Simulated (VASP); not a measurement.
**CsEu: single point with PBE**

CsEu:

```
Eu Cs
1.0
     4.49399    0.00000    0.00000
    -2.24699    3.89191    0.00000
     0.00000    0.00000    8.06167
Eu Cs
1 1
Cartesian
  2.2470 1.2973 0.0000
  0.0000 0.0000 4.0308
```

- Program: VASP 6.6.1
- Task: single point
- Functional: PBE
- Potentials or basis: VASP PAW PBE potentials, release 64 (Eu, Cs_sv)
- Cutoff: 520 eV
- k mesh: 7 × 7 × 4
- Occupations: fermi-dirac, width 0.05 eV
- Spin: collinear spin, ferromagnetic start
- Starting moments: [7.0, 0.0] μB

- Pressure: -0.4 GPa
- Net moment: 7.67 μB per cell
- Site moments: Eu +6.76; Cs +0.02 μB
- Valence electrons inside the program's atomic spheres: Eu 14.73; Cs 6.55

Levels at points of the mesh, in eV from the Fermi level:
Spin up:
```csv
k point,band 15,band 16,band 17,band 18,band 19,band 20
"(0.00, 0.00, 0.00)",-0.49,-0.49,-0.46,0.27,1.53,1.53
"(0.00, 0.00, 0.50)",-0.49,-0.49,-0.46,0.73,1.24,1.51
```
Spin down:
| k point | band 6 | band 7 | band 8 | band 9 | band 10 | band 11 | band 12 | band 13 |
| --- | --- | --- | --- | --- | --- | --- | --- | --- |
| (0.00, 0.00, 0.00) | -10.32 | -10.11 | -10.11 | -2.59 | -0.44 | 0.84 | 2.04 | 2.40 |
| (0.00, 0.00, 0.50) | -10.33 | -10.11 | -10.11 | -2.15 | -1.20 | 1.37 | 1.46 | 2.37 |

Run time: 6.1 min on 1 thread of Intel Xeon 8481C, with other jobs on the host, peak memory 0.43 GiB.

Caveat: spin-orbit coupling is left out, which moves the levels of the heavy elements; semilocal functionals describe open f shells poorly, which spoils levels, moments and volumes. The state reached can hang on the start; a lower one may exist.
